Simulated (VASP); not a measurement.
A run of VASP 6.6.1 is set up as follows.

INCAR

```
SYSTEM = CmAs
PREC = Accurate
ENCUT = 520
EDIFF = 1E-6
ISMEAR = -1
SIGMA = 0.025
LREAL = .FALSE.
LASPH = .TRUE.
NELM = 150
ALGO = Fast
ISIF = 2
LWAVE = .FALSE.
LCHARG = .FALSE.
LNONCOLLINEAR = .TRUE.
MAGMOM = 0 0 6.7 0 0 0
LORBIT = 11
LSORBIT = .TRUE.
GGA_COMPAT = .FALSE.
LORBMOM = .TRUE.
LMAXMIX = 6
GGA = PE
NBANDS = 35
```

KPOINTS

```
Automatic mesh
0
G
  7 7 7
  0 0 0
```

File POSCAR:

```
CmAs
1.0
    0.0000000000      2.9505000000      2.9505000000
    2.9505000000      0.0000000000      2.9505000000
    2.9505000000      2.9505000000      0.0000000000
Cm As
1 1
Direct
    0.5000000000      0.5000000000      0.5000000000
    0.0000000000      0.0000000000      0.0000000000
```

Potentials or basis: VASP PAW PBE potentials, release 64 (Cm, As).

Run with:

```sh
$ cat potpaw_PBE.64/Cm/POTCAR potpaw_PBE.64/As/POTCAR > POTCAR
$ mpirun -np 1 vasp_ncl > vasp.out
```

**Question.** Estimate the pressure.

**Answer.** -0.1 GPa.

**Question.** Predict the net moment.

**Answer.** 6.63 μB per cell.

Moments on the atoms (μB; x, y, z):
```
Cm   0.00  0.00  6.54
As   0.00  0.00 -0.09
```

Caveat: the magnetic or orbital state may not be the lowest. The state reached can hang on the start; a lower one may exist.

Timing: the PBE single point with spin-orbit coupling behind this (2 atoms in its input) needed 6.8 min on one MPI rank of Intel Xeon Platinum 8488C (Sapphire Rapids). The host was shared with other jobs, which can slow a run.
